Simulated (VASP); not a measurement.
Here is a VASP 6.6.1 calculation.

The input INCAR:

```
SYSTEM = Na2S
ALGO = Normal
EDIFF = 1E-6
ENCUT = 500
GGA = PE
GGA_COMPAT = .False.
ISIF = 2
ISMEAR = -1
LASPH = .True.
LCHARG = .False.
LREAL = .False.
LWAVE = .False.
NBANDS = 17
NELM = 120
PREC = Accurate
SIGMA = 0.05
```

Contents of KPOINTS:

```
k-points
0
Gamma
  7 7 7
  0 0 0
```

File POSCAR:

```
Na2S
1.0
    0.0000000000      3.2840079629      3.2840079629
    3.2840079629      0.0000000000      3.2840079629
    3.2840079629      3.2840079629      0.0000000000
S Na
1 2
Direct
    0.0000000000      0.0000000000      0.0000000000
    0.7500000000      0.7500000000      0.7500000000
    0.2500000000      0.2500000000      0.2500000000
```

Potentials or basis: VASP PAW PBE potentials, release 64 (S, Na_pv).

Launch:

```sh
$ cat potpaw_PBE.64/S/POTCAR potpaw_PBE.64/Na_pv/POTCAR > POTCAR
$ mpirun -np 1 vasp_std > vasp.out
```

**Question.** What does it give for the band gap on the k mesh?

**Answer.** 2.45 eV.

**Question.** Estimate the pressure.

**Answer.** 0.1 GPa.

Cost: the PBE single point behind this (3 atoms in its input) needed 12 s on one MPI rank of Intel Xeon 6975P-C (Granite Rapids). The host was shared, so the time is rough.
